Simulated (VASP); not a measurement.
# Co (Pm-3m) in VASP: a series of runs

Co is run at these levels: r2SCAN; tasks: single point, relaxation of cell and atoms.

All numbers are computed with VASP 6.6.1; they aren't measurements. Logs are shortened: lines on timing, memory, paths and dates and some standing lists are left out, and cuts for length are marked.

## Step 1: The cell of the first run

It takes space group Pm-3m (No. 221, cubic). Conventional cell: a = 2.311 Å, b = 2.311 Å, c = 2.311 Å, α = 90.00°, β = 90.00°, γ = 90.00°. Within 3.1 Å of Co (site symmetry m-3m) lie 6 Co at 2.31 Å.

## Step 2: Single point, r2SCAN (volume scaled by 1.08)

Input file POSCAR:

```
Co
1.0
    2.3106976959      0.0000000000      0.0000000000
    0.0000000000      2.3106976959      0.0000000000
    0.0000000000      0.0000000000      2.3106976959
Co
1
Direct
    0.0000000000      0.0000000000      0.0000000000
```

Input file INCAR.step1:

```
SYSTEM = Co
PREC = Accurate
ENCUT = 520
ISMEAR = -1
SIGMA = 0.1
LREAL = .False.
LASPH = .True.
NELM = 60
NBANDS = 10
GGA = PE
ALGO = Normal
EDIFF = 1E-4
LWAVE = .True.
LCHARG = .False.
```

Input file INCAR.step2:

```
SYSTEM = Co
PREC = Accurate
ENCUT = 520
EDIFF = 1E-7
ISMEAR = -1
SIGMA = 0.1
LREAL = .False.
LASPH = .True.
NELM = 60
ALGO = Normal
ISIF = 2
LWAVE = .False.
LCHARG = .True.
METAGGA = R2SCAN
LMIXTAU = .True.
LELF = .True.
LVHAR = .True.
NBANDS = 10
ISTART = 1
```

Input file KPOINTS:

```
Automatic mesh
0
Gamma
  16 16 16
  0 0 0
```

Potentials or basis: VASP PAW PBE potentials, release 64 (Co).

Started as:

```
cat potpaw_PBE.64/Co/POTCAR > POTCAR
cp INCAR.step1 INCAR
mpirun -np 1 vasp_std > vasp.out
cp INCAR.step2 INCAR
mpirun -np 1 vasp_std > vasp.out
```

OUTCAR:

```text
SYSTEM = Co
   PREC = Accurate
   ENCUT = 520
   EDIFF = 1E-7
   ISMEAR = -1
   LREAL = .False.
   LASPH = .True.
   NELM = 60
   ISIF = 2
   METAGGA = R2SCAN
   ISTART = 1

 ion  position               nearest neighbor table
   1  0.000  0.000  0.000-

  LATTYP: Found a simple cubic cell.
 ALAT       =     2.3106976959

  Lattice vectors:

 A1 = (   2.3106976959,   0.0000000000,   0.0000000000)
 A2 = (   0.0000000000,   2.3106976959,   0.0000000000)
 A3 = (   0.0000000000,   0.0000000000,   2.3106976959)

Analysis of symmetry for initial positions (statically):
=====================================================================
 Subroutine PRICEL returns:
 Original cell was already a primitive cell.

 Routine SETGRP: Setting up the symmetry group for a
 simple cubic supercell.

 Subroutine GETGRP returns: Found 48 space group operations
 (whereof 48 operations were pure point group operations)
 out of a pool of 48 trial point group operations.

The static configuration has the point symmetry O_h .

Analysis of symmetry for dynamics (positions and initial velocities):
=====================================================================
 Subroutine PRICEL returns:
 Original cell was already a primitive cell.

 Routine SETGRP: Setting up the symmetry group for a
 simple cubic supercell.

 Subroutine GETGRP returns: Found 48 space group operations
 (whereof 48 operations were pure point group operations)
 out of a pool of 48 trial point group operations.

The dynamic configuration has the point symmetry O_h .

 Subroutine INISYM returns: Found 48 space group operations
 (whereof 48 operations are pure point group operations),
 and found     1 'primitive' translations

----------------------------------------------------------------------------------------

                                     Primitive cell

  volume of cell :      12.3376

  direct lattice vectors                    reciprocal lattice vectors
     2.310697696  0.000000000  0.000000000     0.432769722  0.000000000  0.000000000
     0.000000000  2.310697696  0.000000000     0.000000000  0.432769722  0.000000000
     0.000000000  0.000000000  2.310697696     0.000000000  0.000000000  0.432769722

  length of vectors
     2.310697696  2.310697696  2.310697696     0.432769722  0.432769722  0.432769722

  position of ions in fractional coordinates (direct lattice)
     0.000000000  0.000000000  0.000000000

  ion indices of the primitive-cell ions
   primitive index   ion index
                 1           1

----------------------------------------------------------------------------------------

 KPOINTS: Automatic mesh

Automatic generation of k-mesh.
 Grid dimensions read from file:
 generate k-points for:   16   16   16

 Generating k-lattice:

  Cartesian coordinates                     Fractional coordinates (reciprocal lattice)
     0.027048108  0.000000000  0.000000000     0.062500000  0.000000000  0.000000000
     0.000000000  0.027048108  0.000000000     0.000000000  0.062500000  0.000000000
     0.000000000  0.000000000  0.027048108     0.000000000  0.000000000  0.062500000

  Length of vectors
     0.027048108  0.027048108  0.027048108

  Shift w.r.t. Gamma in fractional coordinates (k-lattice)
     0.000000000  0.000000000  0.000000000

 Subroutine IBZKPT returns following result:
 ===========================================

 Found    165 irreducible k-points:

 Following reciprocal coordinates:
            Coordinates               Weight
  0.000000  0.000000  0.000000      1.000000
  0.062500  0.000000  0.000000      6.000000
  0.125000  0.000000  0.000000      6.000000
  0.187500  0.000000  0.000000      6.000000
  0.250000  0.000000  0.000000      6.000000
  0.312500  0.000000  0.000000      6.000000
[... 16 lines left out ...]
  0.437500  0.125000  0.000000     24.000000
  0.500000  0.125000  0.000000     12.000000
 [... further k-points ...]
   k-points           NKPTS =    165   k-points in BZ     NKDIM =    165   number of bands    NBANDS=     10
   number of dos      NEDOS =    301   number of ions     NIONS =      1
   total plane-waves  NPLWV =   5832
   dimension x,y,z NGX =    18 NGY =   18 NGZ =   18
   dimension x,y,z NGXF=    36 NGYF=   36 NGZF=   36
   ions per type =               1
   NGX,Y,Z   is equivalent  to a cutoff of  12.95, 12.95, 12.95 a.u.
   NGXF,Y,Z  is equivalent  to a cutoff of  25.90, 25.90, 25.90 a.u.
 SYSTEM =  Co
   PREC   = accura    normal or accurate (medium, high low for compatibility)
   ISTART =      1    job   : 0-new  1-cont  2-samecut
   ICHARG =      0    charge: 1-file 2-atom 10-const
   ISPIN  =      1    spin polarized calculation?
   LNONCOLLINEAR =      F non collinear calculations
   LSORBIT =      F    spin-orbit coupling
   LASPH  =      T    aspherical Exc in radial PAW
   ENCUT  =  520.0 eV  38.22 Ry    6.18 a.u.   4.30  4.30  4.30*2*pi/ulx,y,z
   NELM   =     60;   NELMIN=  2; NELMDL=  0     # of ELM steps
   EDIFF  = 0.1E-06   stopping-criterion for ELM
   LREAL  =      F    real-space projection
   EDIFFG = 0.1E-05   stopping-criterion for IOM
   NSW    =      0    number of steps for IOM
   IBRION =     -1    ionic relax: 0-MD 1-quasi-New 2-CG
   NFREE  =      0    steps in history (QN), initial steepest desc. (CG)
   ISIF   =      2    stress and relaxation
   ISYM   =      2    0-nonsym 1-usesym 2-fastsym
   POTIM  = 0.5000    time-step for ionic-motion
   TEBEG  =    0.0;   TEEND  =   0.0 temperature during run
   PSTRESS=    0.0 pullay stress
   NELECT =       9.0000    total number of electrons
   NUPDOWN=      -1.0000    fix difference up-down
   EMIN   =  10.00;   EMAX   =-10.00  energy-range for DOS
   EFERMI =   0.00;   METHOD = LEGACY
   ISMEAR =    -1;   SIGMA  =   0.10  broadening in eV -4-tet -1-fermi 0-gaus
   EFERMI_NEDOS =   21; number of points for ismear=-14 and -15
   IALGO  =     38    algorithm
   IMIX   =      4    mixing-type and parameters
     AMIX     =   0.40;   BMIX     =  1.00
     AMIX_MAG =   1.60;   BMIX_MAG =  1.00
  volume/ion in A,a.u.               =      12.34        83.26
  Fermi-wavevector in a.u.,A,eV,Ry     =   1.473712  2.784911 29.549490  2.171826
  Thomas-Fermi vector in A             =   2.588571
   LORBIT       =      0    0 simple, 1 ext, 2 COOP (PROOUT), +10 PAW based schemes
   METAGGA = R2SCAN    functional components
   LHFCALC =     F    Hartree Fock is set to
   AEXX    =    0.0000 exact exchange contribution
   IVDW    =     0    specifies the selected vdW correction
   LEPSILON=     F    determine dielectric tensor
   LRPA    =     F    only Hartree local field effects (RPA)
 non-spin polarized calculation
  energy-cutoff  :      520.00
  volume of cell :       12.34
 maximum number of plane-waves:       344
 NGX is ok and might be reduce to    18
   NGX =  9   NGY =  9   NGZ =  9

 number of electron       9.0000012 magnetization

 Free energy of the ion-electron system (eV)
  ---------------------------------------------------
  ext. energy  EPLUGINS =         0.00000000
  ---------------------------------------------------
  free energy    TOTEN  =       -11.83503862 eV

  energy without entropy =      -11.73769376  energy(sigma->0) =      -11.78636619

 E-fermi :   8.3333     XC(G=0): -13.5307

 val. band max:        8.3332168676   @ k =   0.5000   0.5000   0.3125
 cond. band min:       8.3360138586   @ k =   0.1875   0.0625   0.0625
 fundamental gap:      0.0027969910
 Fermi energy:         8.3333442311

 k-point     1 :       0.0000    0.0000    0.0000
  band No.  band energies     occupation
      1       0.0479      2.00000
      2       4.7907      2.00000
      3       4.7907      2.00000
      4       8.7989      0.01884
      5       8.7989      0.01884
      6       8.7989      0.01884
      7      29.2424      0.00000
      8      29.2424      0.00000
      9      29.2424      0.00000
     10      32.8808      0.00000

 k-point     2 :       0.0625    0.0000    0.0000
  band No.  band energies     occupation
      1       0.1719      2.00000
      2       4.8104      2.00000
      3       4.8531      2.00000
      4       8.7457      0.03187
      5       8.7457      0.03187
      6       8.8031      0.01807
      7      27.5718      0.00000
      8      29.4123      0.00000
      9      29.4123      0.00000
     10      32.8951      0.00000

 k-point     3 :       0.1250    0.0000    0.0000
  band No.  band energies     occupation
      1       0.5370      2.00000
      2       4.8667      2.00000
      3       5.0348      2.00000
      4       8.5965      0.13430
      5       8.5965      0.13430
      6       8.8151      0.01605
      7      24.8545      0.00000
      8      29.9119      0.00000
      9      29.9119      0.00000
     10      32.9379      0.00000

 k-point     4 :       0.1875    0.0000    0.0000
  band No.  band energies     occupation
      1       1.1216      2.00000
      2       4.9520      2.00000
      3       5.3206      2.00000
      4       8.3796      0.77292
      5       8.3796      0.77292
      6       8.8330      0.01343
      7      22.1219      0.00000
      8      30.7146      0.00000
      9      30.7146      0.00000
     10      33.0091      0.00000

 k-point     5 :       0.2500    0.0000    0.0000
  band No.  band energies     occupation
      1       1.8851      2.00000
      2       5.0541      2.00000
      3       5.6877      2.00000
      4       8.1327      1.76295
      5       8.1327      1.76295
      6       8.8543      0.01087
      7      19.5481      0.00000
      8      31.7842      0.00000
      9      31.7842      0.00000
     10      33.1067      0.00000

 k-point     6 :       0.3125    0.0000    0.0000
  band No.  band energies     occupation
      1       2.7561      2.00000
      2       5.1579      2.00000
      3       6.1121      2.00000
      4       7.8947      1.97542
      5       7.8947      1.97542
      6       8.8756      0.00879
      7      17.2137      0.00000
      8      33.0815      0.00000
      9      33.0815      0.00000
     10      33.2239      0.00000
[... 183 lines left out ...]
 k-point    21 :       0.3125    0.1250    0.0000
  band No.  band energies     occupation
      1       3.1497      2.00000
      2       5.3502      2.00000
      3       6.1423      2.00000
      4       7.8927      1.97589
      5       7.9253      1.96677
      6       8.6942      0.05276
      7      17.5889      0.00000
      8      27.8414      0.00000
      9      33.6980      0.00000
     10      34.7688      0.00000

 k-point    22 :       0.3750    0.1250    0.0000
  band No.  band energies     occupation
      1       3.9627      2.00000
      2       5.4527      2.00000
      3       6.2593      2.00000
      4       7.7337      1.99504
      5       8.1358      1.75635
      6       8.7156      0.04279
      7      15.5151      0.00000
      8      28.9264      0.00000
      9      34.8020      0.00000
     10      35.1723      0.00000

 k-point    23 :       0.4375    0.1250    0.0000
  band No.  band energies     occupation
      1       4.6034      2.00000
      2       5.5461      2.00000
      3       6.1447      2.00000
      4       7.6085      1.99858
      5       8.6704      0.06648
      6       8.7301      0.03715
      7      13.9051      0.00000
      8      30.0479      0.00000
      9      33.8552      0.00000
     10      35.5098      0.00000

 k-point    24 :       0.5000    0.1250    0.0000
  band No.  band energies     occupation
      1       4.8641      2.00000
      2       5.6117      2.00000
      3       6.0223      2.00000
      4       7.5651      1.99908
      5       8.7352      0.03534
      6       9.0055      0.00241
      7      13.2186      0.00000
      8      30.7184      0.00000
      9      33.0906      0.00000
     10      35.5290      0.00000

 [... further k-points ...]
[... 5 lines left out ...]
  --------------------------------------------------------------------------------------
  -------------------------------------------------------------------------------------
  Total       -0.9878377     -0.9878377     -0.9878377      0.0000000     -0.0000000      0.0000000
  in kB     -128.2823153   -128.2823153   -128.2823153      0.0000000     -0.0000000      0.0000000
  external PRESSURE =    -128.2823153 kB  Pullay stress =       0.0000000 kB

 VOLUME and BASIS-vectors are now :
 -----------------------------------------------------------------------------
  energy-cutoff  :      520.00
  volume of cell :       12.34
      direct lattice vectors                 reciprocal lattice vectors
     2.310697696  0.000000000  0.000000000     0.432769722  0.000000000  0.000000000
     0.000000000  2.310697696  0.000000000     0.000000000  0.432769722  0.000000000
     0.000000000  0.000000000  2.310697696     0.000000000  0.000000000  0.432769722

 POSITION                                       TOTAL-FORCE (eV/Angst)
 -----------------------------------------------------------------------------------
      0.00000      0.00000      0.00000         0.000000      0.000000      0.000000
 -----------------------------------------------------------------------------------
    total drift:                                0.000000      0.000000     -0.000000

  FREE ENERGIE OF THE ION-ELECTRON SYSTEM (eV)
  ---------------------------------------------------
  free  energy   TOTEN  =       -11.8350386187 eV

  energy  without entropy=      -11.7376937619  energy(sigma->0) =      -11.78636619
```

Wall time 84 s (1 thread of AMD EPYC 7R13 (Zen 3), shared host); peak memory 0.1 GiB.

What came out:

| Property | Result |
| --- | --- |
| Free energy | -11.8350 eV |
| Pressure | -12.8 GPa |

Levels at points of the mesh, in eV from the Fermi level:
```csv
k point,band 1,band 2,band 3,band 4,band 5,band 6,band 7,band 8,band 9
"(0.00, 0.00, 0.00)",-8.29,-3.54,-3.54,0.47,0.47,0.47,20.91,20.91,20.91
"(0.50, 0.00, 0.00)",-3.85,-3.00,-1.09,-0.81,-0.81,0.58,4.83,25.14,28.17
"(0.50, 0.50, 0.00)",-4.31,-2.56,-0.54,-0.54,1.34,5.71,5.71,12.19,13.20
"(0.50, 0.50, 0.50)",-3.16,-3.16,-3.16,1.41,1.41,13.04,13.04,13.04,14.23
```

Caveat: the cell differs from its parent crystal (volume scaled by 1.08); the PAW data sets were made with another functional, which shifts forces and pressure a little; the run has no spin polarisation. Spin polarisation is off, so any magnetic state and its effect on volume and gap are missing.

## Step 3: Single point, r2SCAN (volume scaled by 1.12)

Input file POSCAR:

```
Co
1.0
    2.3388797136      0.0000000000      0.0000000000
    0.0000000000      2.3388797136      0.0000000000
    0.0000000000      0.0000000000      2.3388797136
Co
1
Direct
    0.0000000000      0.0000000000      0.0000000000
```

Input file INCAR.step1:

```
SYSTEM = Co
PREC = Accurate ; ENCUT = 520
ISMEAR = -1 ; SIGMA = 0.1
LREAL = .FALSE. ; LASPH = .TRUE.
NELM = 60 ; NBANDS = 10
GGA = PE ; ALGO = Normal
EDIFF = 1E-4 ; LWAVE = .TRUE.
LCHARG = .FALSE.
```

Input file INCAR.step2:

```
SYSTEM = Co
PREC = Accurate ; ENCUT = 520
EDIFF = 1E-6 ; ISMEAR = -1
SIGMA = 0.1 ; LREAL = .FALSE.
LASPH = .TRUE. ; NELM = 60
ALGO = Normal ; ISIF = 2
LWAVE = .FALSE. ; LCHARG = .TRUE.
METAGGA = R2SCAN ; LMIXTAU = .TRUE.
LELF = .TRUE. ; LVHAR = .TRUE.
NBANDS = 10 ; ISTART = 1
```

Input file KPOINTS:

```
regular mesh
0
G
  16 16 16
  0 0 0
```

Potentials or basis: VASP PAW PBE potentials, release 64 (Co).

Started as:

```
cat potpaw_PBE.64/Co/POTCAR > POTCAR
cp INCAR.step1 INCAR
mpirun -np 1 vasp_std > vasp.out
cp INCAR.step2 INCAR
mpirun -np 1 vasp_std > vasp.out
```

Wall time 68 s (1 thread of AMD EPYC 7R13 (Zen 3), shared host); peak memory 0.1 GiB.

It converged, with:

- Free energy: -11.7915 eV
- Pressure: -17.5 GPa

Levels at points of the mesh, in eV from the Fermi level:
| k point | band 2 | band 3 | band 4 | band 5 | band 6 | band 7 |
| --- | --- | --- | --- | --- | --- | --- |
| (0.00, 0.00, 0.00) | -3.37 | -3.37 | 0.44 | 0.44 | 0.44 | 20.45 |
| (0.50, 0.00, 0.00) | -2.86 | -0.99 | -0.76 | -0.76 | 0.54 | 4.62 |
| (0.50, 0.50, 0.00) | -2.45 | -0.52 | -0.52 | 1.27 | 5.59 | 5.59 |
| (0.50, 0.50, 0.50) | -2.99 | -2.99 | 1.33 | 1.33 | 12.65 | 12.65 |

Caveat: the cell differs from its parent crystal (volume scaled by 1.12); the PAW data sets were made with another functional, which shifts forces and pressure a little; the run has no spin polarisation.

## Step 4: Single point, r2SCAN

This run uses another cell than the first one, of 11.42 Å³/atom, 0.926 times its volume.

Input file POSCAR:

```
Co
1.0
    2.2521736835      0.0000000000      0.0000000000
    0.0000000000      2.2521736835      0.0000000000
    0.0000000000      0.0000000000      2.2521736835
Co
1
Direct
    0.0000000000      0.0000000000      0.0000000000
```

Input file INCAR.step1:

```
ALGO = Normal ; EDIFF = 1E-4
ENCUT = 520 ; GGA = PE
ISMEAR = -1 ; LASPH = True
LCHARG = False ; LREAL = False
LWAVE = True ; NBANDS = 10
NELM = 80 ; PREC = Accurate
SIGMA = 0.1
```

Input file INCAR.step2:

```
ALGO = Normal ; EDIFF = 1E-6
ENCUT = 520 ; ISIF = 2
ISMEAR = -1 ; ISTART = 1
LASPH = True ; LCHARG = False
LMIXTAU = True ; LREAL = False
LWAVE = False ; METAGGA = R2SCAN
NBANDS = 10 ; NELM = 80
PREC = Accurate ; SIGMA = 0.1
```

Input file KPOINTS:

```
k-points
0
Gamma
  23 23 23
```

Started as:

```
cat potpaw_PBE.64/Co/POTCAR > POTCAR
cp INCAR.step1 INCAR
mpirun -np 1 vasp_std > vasp.out
cp INCAR.step2 INCAR
mpirun -np 1 vasp_std > vasp.out
```

It took 2.6 min on 1 thread of AMD EPYC 7R13 (Zen 3), shared host; peak memory 0.12 GiB.

The run converged. Its results:

```yaml
Free_energy: -11.8734 eV
Pressure: -0.3 GPa
```

Levels at points of the mesh, in eV from the Fermi level:
```csv
k point,band 2,band 3,band 4,band 5,band 6,band 7,band 8,band 9
"(0.00, 0.00, 0.00)",-3.94,-3.94,0.52,0.52,0.52,21.90,21.90,21.90
```

Caveat: the PAW data sets were made with another functional, which shifts forces and pressure a little; the run has no spin polarisation.

(Part 1 of 2 ends here.)
